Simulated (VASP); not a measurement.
# SiC (F-43m) in VASP: notebook

SiC is run at these levels: PBE; tasks: relaxation of cell and atoms, single point.

Everything below comes from runs of VASP 6.6.1. Logs are shortened: lines on timing, memory, paths and dates and some standing lists are left out, and cuts for length are marked.

### Step 1. The cell of the first run

It takes space group F-43m (No. 216, cubic). Conventional cell: a = 3.821 Å, b = 3.821 Å, c = 3.821 Å, α = 90.00°, β = 90.00°, γ = 90.00°. Within 2.2 Å of Si (site symmetry -43m) lie 4 C at 1.65 Å. C (site symmetry -43m) has 4 Si at 1.65 Å within 2.2 Å.

### Step 2. Relaxation of cell and atoms, PBE, target pressure 187.5 GPa, at which the enthalpy is minimised

Contents of INCAR:

```
SYSTEM = SiC
ALGO = Normal ; EDIFF = 1E-7
EDIFFG = -0.004 ; ENCUT = 600
GGA = PE ; GGA_COMPAT = .FALSE.
IBRION = 2 ; ISIF = 3
ISMEAR = 0 ; LASPH = .TRUE.
LCHARG = .FALSE. ; LREAL = .FALSE.
LWAVE = .FALSE. ; NELM = 120
NELMIN = 4 ; NSW = 70
PREC = Accurate ; PSTRESS = 1875.0
SIGMA = 0.02
```

Contents of KPOINTS:

```
k-points
0
G
  16 16 16
  0 0 0
```

Contents of POSCAR:

```
SiC
1.0
    0.0000000000      1.9106665401      1.9106665401
    1.9106665401      0.0000000000      1.9106665401
    1.9106665401      1.9106665401      0.0000000000
Si C
1 1
Direct
    0.0000000000      0.0000000000      0.0000000000
    0.2500000000      0.2500000000      0.2500000000
```

Potentials or basis: VASP PAW PBE potentials, release 64 (Si, C).

On the command line:

```
> cat potpaw_PBE.64/Si/POTCAR potpaw_PBE.64/C/POTCAR > POTCAR
> mpirun -np 1 vasp_std > vasp.out
```

OUTCAR:

```text
SYSTEM = SiC
   EDIFF = 1E-7
   EDIFFG = -0.004
   ENCUT = 600
   GGA = PE
   IBRION = 2
   ISIF = 3
   ISMEAR = 0
   LASPH = .TRUE.
   LREAL = .FALSE.
   NELM = 120
   NELMIN = 4
   NSW = 70
   PREC = Accurate
   PSTRESS = 1875.0

 ion  position               nearest neighbor table
   1  0.000  0.000  0.000-   2 1.65   2 1.65   2 1.65   2 1.65
   2  0.250  0.250  0.250-   1 1.65   1 1.65   1 1.65   1 1.65

  LATTYP: Found a face centered cubic cell.
 ALAT       =     3.8213330802

  Lattice vectors:

 A1 = (   0.0000000000,   1.9106665401,   1.9106665401)
 A2 = (   1.9106665401,   0.0000000000,   1.9106665401)
 A3 = (   1.9106665401,   1.9106665401,   0.0000000000)

Analysis of symmetry for initial positions (statically):
=====================================================================
 Subroutine PRICEL returns:
 Original cell was already a primitive cell.

 Routine SETGRP: Setting up the symmetry group for a
 face centered cubic supercell.

 Subroutine GETGRP returns: Found 24 space group operations
 (whereof 24 operations were pure point group operations)
 out of a pool of 48 trial point group operations.

The static configuration has the point symmetry T_d .

Analysis of symmetry for dynamics (positions and initial velocities):
=====================================================================
 Subroutine PRICEL returns:
 Original cell was already a primitive cell.

 Routine SETGRP: Setting up the symmetry group for a
 face centered cubic supercell.

 Subroutine GETGRP returns: Found 24 space group operations
 (whereof 24 operations were pure point group operations)
 out of a pool of 48 trial point group operations.

The dynamic configuration has the point symmetry T_d .

 Subroutine INISYM returns: Found 24 space group operations
 (whereof 24 operations are pure point group operations),
 and found     1 'primitive' translations

----------------------------------------------------------------------------------------

                                     Primitive cell

  volume of cell :      13.9503

  direct lattice vectors                    reciprocal lattice vectors
     0.000000000  1.910666540  1.910666540    -0.261688782  0.261688782  0.261688782
     1.910666540  0.000000000  1.910666540     0.261688782 -0.261688782  0.261688782
     1.910666540  1.910666540  0.000000000     0.261688782  0.261688782 -0.261688782

  length of vectors
     2.702090534  2.702090534  2.702090534     0.453258266  0.453258266  0.453258266

  position of ions in fractional coordinates (direct lattice)
     0.000000000  0.000000000  0.000000000
     0.250000000  0.250000000  0.250000000

  ion indices of the primitive-cell ions
   primitive index   ion index
                 1           1
                 2           2

----------------------------------------------------------------------------------------

 KPOINTS: k-points

Automatic generation of k-mesh.
 Grid dimensions read from file:
 generate k-points for:   16   16   16

 Generating k-lattice:

  Cartesian coordinates                     Fractional coordinates (reciprocal lattice)
    -0.016355549  0.016355549  0.016355549     0.062500000  0.000000000  0.000000000
     0.016355549 -0.016355549  0.016355549     0.000000000  0.062500000  0.000000000
     0.016355549  0.016355549 -0.016355549     0.000000000  0.000000000  0.062500000

  Length of vectors
     0.028328642  0.028328642  0.028328642

  Shift w.r.t. Gamma in fractional coordinates (k-lattice)
     0.000000000  0.000000000  0.000000000

 Subroutine IBZKPT returns following result:
 ===========================================

 Found    145 irreducible k-points:

 Following reciprocal coordinates:
            Coordinates               Weight
  0.000000  0.000000  0.000000      1.000000
  0.062500  0.000000  0.000000      8.000000
  0.125000  0.000000  0.000000      8.000000
  0.187500  0.000000  0.000000      8.000000
  0.250000  0.000000  0.000000      8.000000
  0.312500  0.000000  0.000000      8.000000
[... 16 lines left out ...]
 -0.125000  0.062500  0.000000     24.000000
 -0.062500  0.062500  0.000000     12.000000
 [... further k-points ...]
   k-points           NKPTS =    145   k-points in BZ     NKDIM =    145   number of bands    NBANDS=      8
   number of dos      NEDOS =    301   number of ions     NIONS =      2
   total plane-waves  NPLWV =  13824
   dimension x,y,z NGX =    24 NGY =   24 NGZ =   24
   dimension x,y,z NGXF=    48 NGYF=   48 NGZF=   48
   ions per type =               1   1
   NGX,Y,Z   is equivalent  to a cutoff of  14.77, 14.77, 14.77 a.u.
   NGXF,Y,Z  is equivalent  to a cutoff of  29.53, 29.53, 29.53 a.u.
 SYSTEM =  SiC
   PREC   = accura    normal or accurate (medium, high low for compatibility)
   ISTART =      0    job   : 0-new  1-cont  2-samecut
   ICHARG =      2    charge: 1-file 2-atom 10-const
   ISPIN  =      1    spin polarized calculation?
   LNONCOLLINEAR =      F non collinear calculations
   LSORBIT =      F    spin-orbit coupling
   LASPH  =      T    aspherical Exc in radial PAW
   ENCUT  =  600.0 eV  44.10 Ry    6.64 a.u.   5.40  5.40  5.40*2*pi/ulx,y,z
   NELM   =    120;   NELMIN=  4; NELMDL= -5     # of ELM steps
   EDIFF  = 0.1E-06   stopping-criterion for ELM
   LREAL  =      F    real-space projection
   EDIFFG = -.4E-02   stopping-criterion for IOM
   NSW    =     70    number of steps for IOM
   IBRION =      2    ionic relax: 0-MD 1-quasi-New 2-CG
   NFREE  =      1    steps in history (QN), initial steepest desc. (CG)
   ISIF   =      3    stress and relaxation
   ISYM   =      2    0-nonsym 1-usesym 2-fastsym
   POTIM  = 0.5000    time-step for ionic-motion
   TEBEG  =    0.0;   TEEND  =   0.0 temperature during run
   PSTRESS= 1875.0 pullay stress
   NELECT =       8.0000    total number of electrons
   NUPDOWN=      -1.0000    fix difference up-down
   EMIN   =  10.00;   EMAX   =-10.00  energy-range for DOS
   EFERMI =   0.00;   METHOD = LEGACY
   ISMEAR =     0;   SIGMA  =   0.02  broadening in eV -4-tet -1-fermi 0-gaus
   EFERMI_NEDOS =   21; number of points for ismear=-14 and -15
   IALGO  =     38    algorithm
   IMIX   =      4    mixing-type and parameters
     AMIX     =   0.40;   BMIX     =  1.00
     AMIX_MAG =   1.60;   BMIX_MAG =  1.00
  volume/ion in A,a.u.               =       6.98        47.07
  Fermi-wavevector in a.u.,A,eV,Ry     =   1.360118  2.570250 25.169704  1.849921
  Thomas-Fermi vector in A             =   2.486808
   LORBIT       =      0    0 simple, 1 ext, 2 COOP (PROOUT), +10 PAW based schemes
   GGA     = PE    functional components
   LHFCALC =     F    Hartree Fock is set to
   AEXX    =    0.0000 exact exchange contribution
   IVDW    =     0    specifies the selected vdW correction
   LEPSILON=     F    determine dielectric tensor
   LRPA    =     F    only Hartree local field effects (RPA)
 conjugate gradient relaxation of ions
 non-spin polarized calculation
 Gauss-broadening in eV      SIGMA  =   0.02
  energy-cutoff  :      600.00
  volume of cell :       13.95
 maximum number of plane-waves:       483
 NGX is ok and might be reduce to    24

--------------------------------------- Ionic step        1  -------------------------------------------

 number of electron       8.0000000 magnetization

 Free energy of the ion-electron system (eV)
  ---------------------------------------------------
  ext. energy  EPLUGINS =         0.00000000
  ---------------------------------------------------
  free energy    TOTEN  =       -12.07575235 eV

  energy without entropy =      -12.07575235  energy(sigma->0) =      -12.07575235

------------------------ aborting loop because EDIFF is reached ----------------------------------------

  FORCE on cell =-STRESS in cart. coord.  units (eV):
  Direction    XX          YY          ZZ          XY          YZ          ZX
  --------------------------------------------------------------------------------------
  -------------------------------------------------------------------------------------
  Total       16.3091341     16.3091341     16.3091341     -0.0000000     -0.0000000      0.0000000
  in kB     1873.0820222   1873.0820222   1873.0820222     -0.0000000     -0.0000000      0.0000000
  external PRESSURE =      -1.9179778 kB  Pullay stress =    1875.0000000 kB

 VOLUME and BASIS-vectors are now :
 -----------------------------------------------------------------------------
  energy-cutoff  :      600.00
  volume of cell :       13.95
      direct lattice vectors                 reciprocal lattice vectors
     0.000000000  1.910666540  1.910666540    -0.261688782  0.261688782  0.261688782
     1.910666540  0.000000000  1.910666540     0.261688782 -0.261688782  0.261688782
     1.910666540  1.910666540  0.000000000     0.261688782  0.261688782 -0.261688782
[... 46 lines left out ...]
  FREE ENERGIE OF THE ION-ELECTRON SYSTEM (eV)
  ---------------------------------------------------
  free  energy   TOTEN  =       -12.0560026327 eV

  energy  without entropy=      -12.0560026327  energy(sigma->0) =      -12.05600263

  enthalpy is  TOTEN    =         4.2501099799 eV   P V=       16.3061126126

--------------------------------------- Ionic step        3  -------------------------------------------

 number of electron       8.0000000 magnetization

 Free energy of the ion-electron system (eV)
  ---------------------------------------------------
  ext. energy  EPLUGINS =         0.00000000
  ---------------------------------------------------
  free energy    TOTEN  =       -12.07136565 eV

  energy without entropy =      -12.07136565  energy(sigma->0) =      -12.07136565

 E-fermi :  13.3347     XC(G=0): -13.1687

 val. band max:       13.1904003046   @ k =  -0.0625   0.0625   0.0000
 cond. band min:      14.0735529721   @ k =   0.5000   0.5000   0.0000
 fundamental gap:      0.8831526676
 Fermi energy:        13.3347116100

 k-point     1 :       0.0000    0.0000    0.0000
  band No.  band energies     occupation
      1      -5.6392      2.00000
      2      13.1766      2.00000
      3      13.1766      2.00000
      4      13.1766      2.00000
      5      23.8687      0.00000
      6      23.8687      0.00000
      7      23.8687      0.00000
      8      24.2695      0.00000

 k-point     2 :       0.0625    0.0000    0.0000
  band No.  band energies     occupation
      1      -5.5364      2.00000
      2      12.7243      2.00000
      3      13.1226      2.00000
      4      13.1226      2.00000
      5      23.6949      0.00000
      6      24.0025      0.00000
      7      24.0025      0.00000
      8      24.6518      0.00000
[... 221 lines left out ...]
 k-point    23 :      -0.1250    0.0625    0.0000
  band No.  band energies     occupation
      1      -4.9908      2.00000
      2      10.9953      2.00000
      3      12.3178      2.00000
      4      13.1344      2.00000
      5      23.3463      0.00000
      6      24.2408      0.00000
      7      24.6458      0.00000
      8      25.4797      0.00000

 k-point    24 :      -0.0625    0.0625    0.0000
  band No.  band energies     occupation
      1      -5.3654      2.00000
      2      12.2171      2.00000
      3      12.6975      2.00000
      4      13.1904      2.00000
      5      23.5184      0.00000
      6      24.0503      0.00000
      7      24.3678      0.00000
      8      25.0504      0.00000

 [... further k-points ...]

------------------------ aborting loop because EDIFF is reached ----------------------------------------

  FORCE on cell =-STRESS in cart. coord.  units (eV):
  Direction    XX          YY          ZZ          XY          YZ          ZX
  --------------------------------------------------------------------------------------
  -------------------------------------------------------------------------------------
  Total       16.3231866     16.3231866     16.3231866      0.0000000      0.0000000      0.0000000
  in kB     1875.2000816   1875.2000816   1875.2000816      0.0000000      0.0000000      0.0000000
  external PRESSURE =       0.2000816 kB  Pullay stress =    1875.0000000 kB

 VOLUME and BASIS-vectors are now :
 -----------------------------------------------------------------------------
  energy-cutoff  :      600.00
  volume of cell :       13.95
      direct lattice vectors                 reciprocal lattice vectors
    -0.000000000  1.910495298  1.910495298    -0.261712238  0.261712238  0.261712238
     1.910495298 -0.000000000  1.910495298     0.261712238 -0.261712238  0.261712238
     1.910495298  1.910495298  0.000000000     0.261712238  0.261712238 -0.261712238

 POSITION                                       TOTAL-FORCE (eV/Angst)
 -----------------------------------------------------------------------------------
     -0.00000      0.00000      0.00000        -0.000000      0.000000     -0.000000
      0.95525      0.95525      0.95525         0.000000     -0.000000      0.000000
 -----------------------------------------------------------------------------------
    total drift:                               -0.000000     -0.000000     -0.000000

  FREE ENERGIE OF THE ION-ELECTRON SYSTEM (eV)
  ---------------------------------------------------
  free  energy   TOTEN  =       -12.0713656454 eV

  energy  without entropy=      -12.0713656454  energy(sigma->0) =      -12.07136565

  enthalpy is  TOTEN    =         4.2500793055 eV   P V=       16.3214449509

 reached required accuracy - stopping structural energy minimisation
```

Wall time 31 s (1 thread of Intel Xeon 8481C, shared host); peak memory 0.15 GiB.

Results:

```
Free energy                                                : -12.0714 eV
Relaxed volume                                             : 6.97 Å³/atom
Relaxed cell                                               : a = 2.702 Å, b = 2.702 Å, c = 2.702 Å, α = 60.00°, β = 60.00°, γ = 60.00°
Space group after relaxing (to 0.1 Å)                      : F-43m (No. 216)
Energy change on relaxing (the run minimises the enthalpy) : +2.2 meV/atom
Ionic steps                                                : 3
Pressure after relaxing                                    : 187.5 GPa
Band gap on the k mesh                                     : 0.88 eV (least direct gap 4.79 eV)
```

Step by step:
| step | energy change (eV) | largest force (eV/Å) | pressure (GPa) | volume (Å³) |
| --- | --- | --- | --- | --- |
| 1 | 0.0000 | 0.0000 | 187.31 | 13.95 |
| 2 | 0.0197 | 0.0000 | 188.27 | 13.93 |
| 3 | 0.0044 | 0.0000 | 187.52 | 13.95 |

Final structure:
```cif
data_structure
_symmetry_space_group_name_H-M 'P 1'
_symmetry_Int_Tables_number 1
_cell_length_a 2.7018
_cell_length_b 2.7018
_cell_length_c 2.7018
_cell_angle_alpha 60.000
_cell_angle_beta 60.000
_cell_angle_gamma 60.000
_cell_volume 13.95
loop_
_atom_site_label
_atom_site_type_symbol
_atom_site_fract_x
_atom_site_fract_y
_atom_site_fract_z
_atom_site_occupancy
Si1 Si 0.00000 0.00000 0.00000 1
C1 C 0.25000 0.25000 0.25000 1
```

Levels at points of the mesh, in eV from the valence-band top:
```
           k point  band 1  band 2  band 3  band 4  band 5  band 6  band 7  band 8
(0.00, 0.00, 0.00)  -18.83   -0.01   -0.01   -0.01   10.68   10.68   10.68   11.08
(0.50, 0.00, 0.00)  -13.54  -11.01   -1.08   -1.08    9.02    9.02    9.39   12.35
(0.50, 0.50, 0.00)  -11.65   -9.33   -3.91   -3.91    0.88    6.01   19.07   19.07
```

Caveat: the cell is relaxed towards a set pressure, so the run minimises the enthalpy, not the energy.

### Step 3. Single point, PBE

This run uses another cell than the first one, of 10.50 Å³/atom.

Contents of INCAR:

```
SYSTEM = SiC
PREC = Accurate ; ENCUT = 600
EDIFF = 1E-6 ; ISMEAR = 0
SIGMA = 0.02 ; LREAL = .FALSE.
LASPH = .TRUE. ; NELM = 120
ALGO = Normal ; ISIF = 2
LWAVE = .FALSE. ; LCHARG = .FALSE.
GGA = PE ; NBANDS = 11
GGA_COMPAT = .FALSE.
```

Contents of KPOINTS:

```
Automatic mesh
0
G
  16 16 16
  0 0 0
```

Contents of POSCAR:

```
SiC
1.0
    0.0000000000      2.1899070837      2.1899070837
    2.1899070837      0.0000000000      2.1899070837
    2.1899070837      2.1899070837      0.0000000000
Si C
1 1
Direct
    0.0000000000      0.0000000000      0.0000000000
    0.2500000000      0.2500000000      0.2500000000
```

Potentials or basis: VASP PAW PBE potentials, release 64 (Si, C).

On the command line:

```
> cat potpaw_PBE.64/Si/POTCAR potpaw_PBE.64/C/POTCAR > POTCAR
> mpirun -np 1 vasp_std > vasp.out
```

Run time: 38 s. Hardware: 1 thread of Intel Xeon 8481C, shared host; peak memory 0.18 GiB.

Results (log left out):

| Quantity | Value |
| --- | --- |
| Free energy | -15.0623 eV |
| Pressure | -0.2 GPa |
| Band gap on the k mesh | 1.37 eV (least direct gap 4.53 eV) |

Levels at points of the mesh, in eV from the valence-band top:
```csv
k point,band 1,band 2,band 3,band 4,band 5,band 6,band 7,band 8
"(0.00, 0.00, 0.00)",-15.29,0.00,0.00,0.00,6.06,7.20,7.20,7.20
"(0.50, 0.00, 0.00)",-11.78,-8.45,-1.05,-1.05,5.30,7.17,7.17,9.97
"(0.50, 0.50, 0.00)",-10.34,-7.75,-3.16,-3.16,1.37,4.27,13.86,13.86
```
